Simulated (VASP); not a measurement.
Write the native input for VASP 6.6.1 that does the following.

| Property | Result |
| --- | --- |
| Task | single point |
| Functional | PBE |
| Potentials or basis | VASP PAW PBE potentials, release 64 (Ba_sv, F) |
| Cutoff | 600 eV |
| k mesh | 6 × 6 × 6 |
| Occupations | gaussian, width 0.02 eV |
| Spin | no spin polarisation |
| Dipole correction | no |
| Further INCAR settings | ALGO = Normal; EDIFF = 1e-06; NBANDS = 19 |

The structure of BaF2 lies in POSCAR:

```
BaF2
1.0
    0.0000000000      3.0592483528      3.0592483528
    3.0592483528      0.0000000000      3.0592483528
    3.0592483528      3.0592483528      0.0000000000
Ba F
1 2
Direct
    0.0000000000      0.0000000000      0.0000000000
    0.2500000000      0.2500000000      0.2500000000
    0.7500000000      0.7500000000      0.7500000000
```

This cell differs from its parent crystal: volume scaled by 0.94.

The input as run:

INCAR

```
ALGO     = Normal         # electronic algorithm
EDIFF    = 1E-6           # SCF threshold, eV
ENCUT    = 600            # plane-wave cutoff, eV
GGA      = PE             # functional
GGA_COMPAT= False        
ISIF     = 2              # what is computed and relaxed
ISMEAR   = 0              # smearing method
LASPH    = True           # aspherical terms in the spheres
LCHARG   = False          # write CHGCAR
LREAL    = False          # projectors in reciprocal space
LWAVE    = False          # write WAVECAR
NBANDS   = 19             # bands
NELM     = 120            # most SCF steps
PREC     = Accurate       # precision mode
SIGMA    = 0.02           # smearing width, eV
```

KPOINTS

```
k-points
0
Gamma
  6 6 6
```

Potentials or basis: VASP PAW PBE potentials, release 64 (Ba_sv, F).

Launch:

```sh
$ cat potpaw_PBE.64/Ba_sv/POTCAR potpaw_PBE.64/F/POTCAR > POTCAR
$ mpirun -np 1 vasp_std > vasp.out
```

Results of the run:

```json
{
  "Pressure": "5.1 GPa",
  "Band gap on the k mesh": "6.96 eV, indirect (least direct gap 7.04 eV)"
}
```

Caveat: spin-orbit coupling is left out, which moves the levels of the heavy elements.

It took 22 s on 1 thread of Intel Xeon 6975P-C, with other jobs on the host, peak memory 0.2 GiB.
